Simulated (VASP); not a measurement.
# Y (Fm-3m) in VASP: further runs

The runs below take Y through single point, relaxation of cell and atoms, with LDA.

All numbers are computed with VASP 6.6.1; they aren't measurements. Logs are shortened: lines on timing, memory, paths and dates and some standing lists are left out, and cuts for length are marked.

## Step 1: The cell of the first run

Symmetry: Fm-3m, No. 225, cubic system. The conventional cell has a = 4.450 Å, b = 4.450 Å, c = 4.450 Å, α = 90.00°, β = 90.00°, γ = 90.00°. Within 4.1 Å of Y (site symmetry m-3m) lie 12 Y at 3.15 Å.

This isn't the form of Y at room conditions, which is hcp.

## Step 2: Single point, LDA

The input, INCAR:

```
SYSTEM = Y
PREC     = Accurate       ! precision mode
ENCUT    = 500            ! plane-wave cutoff, eV
EDIFF    = 1E-6           ! SCF threshold, eV
ISMEAR   = 1              ! smearing method
SIGMA    = 0.05           ! smearing width, eV
LREAL    = .False.        ! projectors in reciprocal space
LASPH    = .True.         ! aspherical terms in the spheres
NELM     = 120            ! most SCF steps
ALGO     = Normal         ! electronic algorithm
ISIF     = 2              ! what is computed and relaxed
LWAVE    = .False.        ! write WAVECAR
LCHARG   = .False.        ! write CHGCAR
GGA      = CA             ! functional
NBANDS   = 12             ! bands
GGA_COMPAT= .False.
```

The input, KPOINTS:

```
regular mesh
0
Gamma
  8 8 8
  0 0 0
```

The input, POSCAR:

```
Y
1.0
    0.0000000000      2.2251938937      2.2251938937
    2.2251938937      0.0000000000      2.2251938937
    2.2251938937      2.2251938937      0.0000000000
Y
1
Direct
    0.0000000000      0.0000000000      0.0000000000
```

Potentials or basis: VASP PAW LDA potentials, release 64 (Y_sv).

Started as:

```bash
cat potpaw_LDA.64/Y_sv/POTCAR > POTCAR
mpirun -np 1 vasp_std > vasp.out
```

OUTCAR:

```text
SYSTEM = Y
   PREC = Accurate
   ENCUT = 500
   EDIFF = 1E-6
   ISMEAR = 1
   LREAL = .False.
   LASPH = .True.
   NELM = 120
   ISIF = 2
   GGA = CA

 ion  position               nearest neighbor table
   1  0.000  0.000  0.000-

  LATTYP: Found a face centered cubic cell.
 ALAT       =     4.4503877874

  Lattice vectors:

 A1 = (   0.0000000000,   2.2251938937,   2.2251938937)
 A2 = (   2.2251938937,   0.0000000000,   2.2251938937)
 A3 = (   2.2251938937,   2.2251938937,   0.0000000000)

Analysis of symmetry for initial positions (statically):
=====================================================================
 Subroutine PRICEL returns:
 Original cell was already a primitive cell.

 Routine SETGRP: Setting up the symmetry group for a
 face centered cubic supercell.

 Subroutine GETGRP returns: Found 48 space group operations
 (whereof 48 operations were pure point group operations)
 out of a pool of 48 trial point group operations.

The static configuration has the point symmetry O_h .

Analysis of symmetry for dynamics (positions and initial velocities):
=====================================================================
 Subroutine PRICEL returns:
 Original cell was already a primitive cell.

 Routine SETGRP: Setting up the symmetry group for a
 face centered cubic supercell.

 Subroutine GETGRP returns: Found 48 space group operations
 (whereof 48 operations were pure point group operations)
 out of a pool of 48 trial point group operations.

The dynamic configuration has the point symmetry O_h .

 Subroutine INISYM returns: Found 48 space group operations
 (whereof 48 operations are pure point group operations),
 and found     1 'primitive' translations

----------------------------------------------------------------------------------------

                                     Primitive cell

  volume of cell :      22.0360

  direct lattice vectors                    reciprocal lattice vectors
     0.000000000  2.225193894  2.225193894    -0.224699520  0.224699520  0.224699520
     2.225193894  0.000000000  2.225193894     0.224699520 -0.224699520  0.224699520
     2.225193894  2.225193894  0.000000000     0.224699520  0.224699520 -0.224699520

  length of vectors
     3.146899383  3.146899383  3.146899383     0.389190985  0.389190985  0.389190985
[... 83 lines left out ...]
   IBRION =     -1    ionic relax: 0-MD 1-quasi-New 2-CG
   NFREE  =      0    steps in history (QN), initial steepest desc. (CG)
   ISIF   =      2    stress and relaxation
   ISYM   =      2    0-nonsym 1-usesym 2-fastsym
   POTIM  = 0.5000    time-step for ionic-motion
   TEBEG  =    0.0;   TEEND  =   0.0 temperature during run
   PSTRESS=    0.0 pullay stress
   NELECT =      11.0000    total number of electrons
   NUPDOWN=      -1.0000    fix difference up-down
   EMIN   =  10.00;   EMAX   =-10.00  energy-range for DOS
   EFERMI =   0.00;   METHOD = LEGACY
   ISMEAR =     1;   SIGMA  =   0.05  broadening in eV -4-tet -1-fermi 0-gaus
   EFERMI_NEDOS =   21; number of points for ismear=-14 and -15
   IALGO  =     38    algorithm
   IMIX   =      4    mixing-type and parameters
     AMIX     =   0.40;   BMIX     =  1.00
     AMIX_MAG =   1.60;   BMIX_MAG =  1.00
  volume/ion in A,a.u.               =      22.04       148.71
  Fermi-wavevector in a.u.,A,eV,Ry     =   1.298657  2.454106 22.946369  1.686511
  Thomas-Fermi vector in A             =   2.429971
   LORBIT       =      0    0 simple, 1 ext, 2 COOP (PROOUT), +10 PAW based schemes
   GGA     = CA    functional components
   LHFCALC =     F    Hartree Fock is set to
   AEXX    =    0.0000 exact exchange contribution
   IVDW    =     0    specifies the selected vdW correction
   LEPSILON=     F    determine dielectric tensor
   LRPA    =     F    only Hartree local field effects (RPA)
 non-spin polarized calculation
 Methfessel and Paxton  Order N= 1 SIGMA  =   0.05
  energy-cutoff  :      500.00
  volume of cell :       22.04
 maximum number of plane-waves:       568
   NGX = 11   NGY = 11   NGZ = 11

 number of electron      10.9999999 magnetization

 Free energy of the ion-electron system (eV)
  ---------------------------------------------------
  ext. energy  EPLUGINS =         0.00000000
  ---------------------------------------------------
  free energy    TOTEN  =        -6.55535978 eV

  energy without entropy =       -6.55473919  energy(sigma->0) =       -6.55515292

 E-fermi :   5.0515     XC(G=0): -11.3207

 val. band max:        5.0281245055   @ k =   0.3750   0.2500   0.1250
 cond. band min:       5.0715603675   @ k =  -0.2500   0.3750   0.1250
 fundamental gap:      0.0434358620
 Fermi energy:         5.0515298694

 k-point     1 :       0.0000    0.0000    0.0000
  band No.  band energies     occupation
      1     -36.7245      2.00000
      2     -15.9097      2.00000
      3     -15.9097      2.00000
      4     -15.9097      2.00000
      5       0.0773      2.00000
      6       7.1676      0.00000
      7       7.1676      0.00000
      8       7.1676      0.00000
      9      10.3319      0.00000
     10      10.3319      0.00000
     11      15.1954      0.00000
     12      19.7539      0.00000
[... 331 lines left out ...]
 k-point    24 :      -0.3750    0.2500    0.1250
  band No.  band energies     occupation
      1     -36.3439      2.00000
      2     -17.5494      2.00000
      3     -16.6628      2.00000
      4     -16.3038      2.00000
      5       3.9724      2.00000
      6       4.8761      2.00001
      7       6.6879      0.00000
      8       8.2241      0.00000
      9      12.0408      0.00000
     10      14.4000      0.00000
     11      16.0160      0.00000
     12      18.6642      0.00000

 [... further k-points ...]

------------------------ aborting loop because EDIFF is reached ----------------------------------------

  FORCE on cell =-STRESS in cart. coord.  units (eV):
  Direction    XX          YY          ZZ          XY          YZ          ZX
  --------------------------------------------------------------------------------------
  -------------------------------------------------------------------------------------
  Total        2.7001361      2.7001361      2.7001361      0.0000000      0.0000000     -0.0000000
  in kB      196.3191465    196.3191465    196.3191465      0.0000000      0.0000000     -0.0000000
  external PRESSURE =     196.3191465 kB  Pullay stress =       0.0000000 kB

 VOLUME and BASIS-vectors are now :
 -----------------------------------------------------------------------------
  energy-cutoff  :      500.00
  volume of cell :       22.04
      direct lattice vectors                 reciprocal lattice vectors
     0.000000000  2.225193894  2.225193894    -0.224699520  0.224699520  0.224699520
     2.225193894  0.000000000  2.225193894     0.224699520 -0.224699520  0.224699520
     2.225193894  2.225193894  0.000000000     0.224699520  0.224699520 -0.224699520

 POSITION                                       TOTAL-FORCE (eV/Angst)
 -----------------------------------------------------------------------------------
      0.00000      0.00000      0.00000         0.000000      0.000000      0.000000
 -----------------------------------------------------------------------------------
    total drift:                                0.000000     -0.000000      0.000000

  FREE ENERGIE OF THE ION-ELECTRON SYSTEM (eV)
  ---------------------------------------------------
  free  energy   TOTEN  =        -6.5553597850 eV

  energy  without entropy=       -6.5547391873  energy(sigma->0) =       -6.55515292
```

OSZICAR:

```text
N       E                     dE             d eps       ncg     rms          rms(c)
DAV:   1     0.262415657049E+02    0.26242E+02   -0.57861E+03   704   0.857E+02
DAV:   2    -0.543304994293E+01   -0.31675E+02   -0.30527E+02   820   0.172E+02
DAV:   3    -0.659581888913E+01   -0.11628E+01   -0.11315E+01   940   0.219E+01
DAV:   4    -0.661503016192E+01   -0.19211E-01   -0.19207E-01   804   0.268E+00
DAV:   5    -0.661538927203E+01   -0.35911E-03   -0.35908E-03   836   0.248E-01    0.281E+01
DAV:   6    -0.653851725579E+01    0.76872E-01   -0.17711E-01   840   0.274E+00    0.168E+01
DAV:   7    -0.655814517482E+01   -0.19628E-01   -0.22225E-01   896   0.305E+00    0.160E+00
DAV:   8    -0.655544197990E+01    0.27032E-02   -0.24066E-02   748   0.128E+00    0.272E-01
DAV:   9    -0.655537605383E+01    0.65926E-04   -0.72259E-04   856   0.192E-01    0.881E-02
DAV:  10    -0.655536031717E+01    0.15737E-04   -0.52427E-05   780   0.606E-02    0.157E-02
DAV:  11    -0.655535978497E+01    0.53221E-06   -0.48096E-06   804   0.186E-02
   1 F= -.65553598E+01 E0= -.65551529E+01  d E =-.620598E-03
```

Wall time 18 s (1 thread of Intel Xeon 8259CL, shared host); peak memory 0.11 GiB.

What came out:

```
Free energy            : -6.5554 eV
Pressure               : 19.6 GPa
Band gap on the k mesh : zero (an odd number of electrons rules out a gap without spin polarisation)
```

Levels at points of the mesh, in eV from the Fermi level:
```
           k point  band 3  band 4  band 5  band 6  band 7  band 8
(0.00, 0.00, 0.00)  -20.96  -20.96   -4.97    2.12    2.12    2.12
(0.50, 0.00, 0.00)  -21.19  -21.19   -2.50    1.81    1.81    2.55
(0.50, 0.50, 0.00)  -21.62  -21.62   -2.84   -1.83    4.72    7.72
```

Caveat: the cell stands under pressure.

## Step 3: Single point, LDA

This run uses another cell than the first one, of 29.45 Å³/atom.

The input, INCAR:

```
SYSTEM = Y
PREC = Accurate
ENCUT = 500
EDIFF = 1E-6
ISMEAR = 1
SIGMA = 0.05
LREAL = .FALSE.
LASPH = .TRUE.
NELM = 120
ALGO = Normal
ISIF = 2
LWAVE = .FALSE.
LCHARG = .FALSE.
NBANDS = 12
GGA_COMPAT = .FALSE.
```

The input, KPOINTS:

```
regular mesh
0
G
  8 8 8
  0 0 0
```

The input, POSCAR:

```
Y
1.0
    0.0000000000      2.4510366166      2.4510366166
    2.4510366166      0.0000000000      2.4510366166
    2.4510366166      2.4510366166      0.0000000000
Y
1
Direct
    0.0000000000      0.0000000000      0.0000000000
```

Potentials or basis: VASP PAW LDA potentials, release 64 (Y_sv).

Started as:

```bash
cat potpaw_LDA.64/Y_sv/POTCAR > POTCAR
mpirun -np 1 vasp_std > vasp.out
```

OUTCAR:

```text
SYSTEM = Y
   PREC = Accurate
   ENCUT = 500
   EDIFF = 1E-6
   ISMEAR = 1
   LREAL = .FALSE.
   LASPH = .TRUE.
   NELM = 120
   ISIF = 2

 ion  position               nearest neighbor table
   1  0.000  0.000  0.000-

  LATTYP: Found a face centered cubic cell.
 ALAT       =     4.9020732332

  Lattice vectors:

 A1 = (   0.0000000000,   2.4510366166,   2.4510366166)
 A2 = (   2.4510366166,   0.0000000000,   2.4510366166)
 A3 = (   2.4510366166,   2.4510366166,   0.0000000000)

Analysis of symmetry for initial positions (statically):
=====================================================================
 Subroutine PRICEL returns:
 Original cell was already a primitive cell.

 Routine SETGRP: Setting up the symmetry group for a
 face centered cubic supercell.

 Subroutine GETGRP returns: Found 48 space group operations
 (whereof 48 operations were pure point group operations)
 out of a pool of 48 trial point group operations.

The static configuration has the point symmetry O_h .

[... 167 lines left out ...]
  band No.  band energies     occupation
      1     -38.8086      2.00000
      2     -18.5337      2.00000
      3     -18.5337      2.00000
      4     -18.5337      2.00000
      5      -1.4552      2.00000
      6       5.2498      0.00000
      7       5.2498      0.00000
      8       5.2498      0.00000
      9       7.5055      0.00000
     10       7.5055      0.00000
     11      12.7401      0.00000
     12      16.2856      0.00000
[... 331 lines left out ...]
 k-point    24 :      -0.3750    0.2500    0.1250
  band No.  band energies     occupation
      1     -38.6886      2.00000
      2     -19.2246      2.00000
      3     -18.8500      2.00000
      4     -18.7038      2.00000
      5       2.3433      2.00000
      6       3.3108      2.00076
      7       4.3680     -0.00000
      8       5.9952      0.00000
      9       8.7223      0.00000
     10      10.3079      0.00000
     11      11.2936      0.00000
     12      14.9203      0.00000

 [... further k-points ...]

------------------------ aborting loop because EDIFF is reached ----------------------------------------

  FORCE on cell =-STRESS in cart. coord.  units (eV):
  Direction    XX          YY          ZZ          XY          YZ          ZX
  --------------------------------------------------------------------------------------
  -------------------------------------------------------------------------------------
  Total       -0.0314074     -0.0314074     -0.0314074      0.0000000     -0.0000000      0.0000000
  in kB       -1.7086899     -1.7086899     -1.7086899      0.0000000     -0.0000000      0.0000000
  external PRESSURE =      -1.7086899 kB  Pullay stress =       0.0000000 kB

 VOLUME and BASIS-vectors are now :
 -----------------------------------------------------------------------------
  energy-cutoff  :      500.00
  volume of cell :       29.45
      direct lattice vectors                 reciprocal lattice vectors
     0.000000000  2.451036617  2.451036617    -0.203995320  0.203995320  0.203995320
     2.451036617  0.000000000  2.451036617     0.203995320 -0.203995320  0.203995320
     2.451036617  2.451036617  0.000000000     0.203995320  0.203995320 -0.203995320

 POSITION                                       TOTAL-FORCE (eV/Angst)
 -----------------------------------------------------------------------------------
      0.00000      0.00000      0.00000         0.000000     -0.000000     -0.000000
 -----------------------------------------------------------------------------------
    total drift:                               -0.000000     -0.000000      0.000000

  FREE ENERGIE OF THE ION-ELECTRON SYSTEM (eV)
  ---------------------------------------------------
  free  energy   TOTEN  =        -6.9435273660 eV

  energy  without entropy=       -6.9429769520  energy(sigma->0) =       -6.94334389
```

OSZICAR:

```text
N       E                     dE             d eps       ncg     rms          rms(c)
DAV:   1     0.269355561749E+02    0.26936E+02   -0.54428E+03   696   0.818E+02
DAV:   2    -0.580676269690E+01   -0.32742E+02   -0.31834E+02   820   0.174E+02
DAV:   3    -0.708484811460E+01   -0.12781E+01   -0.12482E+01   960   0.223E+01
DAV:   4    -0.711674633345E+01   -0.31898E-01   -0.31878E-01   768   0.350E+00
DAV:   5    -0.711741489953E+01   -0.66857E-03   -0.66855E-03   900   0.398E-01    0.234E+01
DAV:   6    -0.697141275149E+01    0.14600E+00   -0.18353E-01   740   0.278E+00    0.144E+01
DAV:   7    -0.694787414722E+01    0.23539E-01   -0.25290E-01   828   0.323E+00    0.115E+00
DAV:   8    -0.694352478158E+01    0.43494E-02   -0.28911E-02   768   0.134E+00    0.162E-01
DAV:   9    -0.694353731220E+01   -0.12531E-04   -0.94085E-04   832   0.249E-01    0.935E-02
DAV:  10    -0.694352715203E+01    0.10160E-04   -0.40236E-05   812   0.505E-02    0.149E-02
DAV:  11    -0.694352736598E+01   -0.21395E-06   -0.54415E-06   800   0.208E-02
   1 F= -.69435274E+01 E0= -.69433439E+01  d E =-.550414E-03
```

stdout:

```text
POSCAR found type information on POSCAR Y
 POSCAR found :  1 types and       1 ions
 scaLAPACK will be used
 LDA part: xc-table for (Slater(with rela. corr.)+CA(PZ))
 , standard interpolation
 POSCAR, INCAR and KPOINTS ok, starting setup
 FFT: planning ... GRIDC
 FFT: planning ... GRID_SOFT
 FFT: planning ... GRID
 WAVECAR not read
 entering main loop
```

It took 27 s on 1 thread of Intel Xeon 8259CL, shared host; peak memory 0.13 GiB.

Results:

| Quantity | Value |
| --- | --- |
| Free energy | -6.9435 eV |
| Pressure | -0.2 GPa |
| Band gap on the k mesh | zero (an odd number of electrons rules out a gap without spin polarisation) |

Levels at points of the mesh, in eV from the Fermi level:
```
           k point  band 3  band 4  band 5  band 6  band 7  band 8
(0.00, 0.00, 0.00)  -21.98  -21.98   -4.90    1.80    1.80    1.80
(0.50, 0.00, 0.00)  -22.08  -22.08   -2.15    1.00    1.61    1.61
(0.50, 0.50, 0.00)  -22.26  -22.26   -2.01   -1.12    2.59    5.74
```

## Step 4: Relaxation of cell and atoms, LDA

This run uses another cell than the first one, of 32.97 Å³/atom.

The input, INCAR:

```
SYSTEM = Y
ALGO = Normal
EDIFF = 1E-7
EDIFFG = -0.02
ENCUT = 500
GGA = CA
GGA_COMPAT = .False.
IBRION = 2
ISIF = 3
ISMEAR = 1
LASPH = .True.
LCHARG = .False.
LREAL = .False.
LWAVE = .False.
NELM = 120
NELMIN = 4
NSW = 80
PREC = Accurate
SIGMA = 0.05
```

The input, KPOINTS:

```
k-points
0
Gamma
  8 8 8
  0 0 0
```

The input, POSCAR:

```
Y
1.0
    0.0000000000      2.5450000000      2.5450000000
    2.5450000000      0.0000000000      2.5450000000
    2.5450000000      2.5450000000      0.0000000000
Y
1
Direct
    0.0000000000      0.0000000000      0.0000000000
```

Started as:

```bash
cat potpaw_LDA.64/Y_sv/POTCAR > POTCAR
mpirun -np 1 vasp_std > vasp.out
```

Run time: 69 s. Hardware: 1 thread of Intel Xeon 8259CL, shared host; peak memory 0.14 GiB.

It converged, with:

```
Free energy                           : -6.9438 eV
Relaxed volume                        : 29.36 Å³/atom
Relaxed cell                          : a = 3.463 Å, b = 3.463 Å, c = 3.463 Å, α = 60.00°, β = 60.00°, γ = 60.00°
Space group after relaxing (to 0.1 Å) : Fm-3m (No. 225)
Energy gained by relaxing             : 53.7 meV/atom
Ionic steps                           : 3
Pressure after relaxing               : 0.0 GPa
Band gap on the k mesh                : zero (an odd number of electrons rules out a gap without spin polarisation)
```

Step by step:
| step | energy change (eV) | largest force (eV/Å) | pressure (GPa) | volume (Å³) |
| --- | --- | --- | --- | --- |
| 1 | 0.0000 | 0.0000 | -4.45 | 32.97 |
| 2 | -0.0520 | 0.0000 | 0.93 | 28.79 |
| 3 | -0.0537 | 0.0000 | 0.03 | 29.36 |

Final structure:
```
Y
1.0
     0.00000    2.44856    2.44856
     2.44856    0.00000    2.44856
     2.44856    2.44856    0.00000
Y
1
Cartesian
  0.0000 0.0000 0.0000
```

Levels at points of the mesh, in eV from the Fermi level:
| k point | band 2 | band 3 | band 4 | band 5 | band 6 | band 7 | band 8 | band 9 |
| --- | --- | --- | --- | --- | --- | --- | --- | --- |
| (0.00, 0.00, 0.00) | -21.97 | -21.97 | -21.97 | -4.91 | 1.81 | 1.81 | 1.81 | 4.07 |
| (0.50, 0.00, 0.00) | -22.78 | -22.08 | -22.08 | -2.16 | 1.02 | 1.61 | 1.61 | 5.75 |
| (0.50, 0.50, 0.00) | -22.73 | -22.26 | -22.26 | -2.02 | -1.13 | 2.61 | 5.76 | 6.23 |

(Continued in part 2 of 2.)

The gap in the log of VASP goes by the Fermi energy; the results here count the filled bands.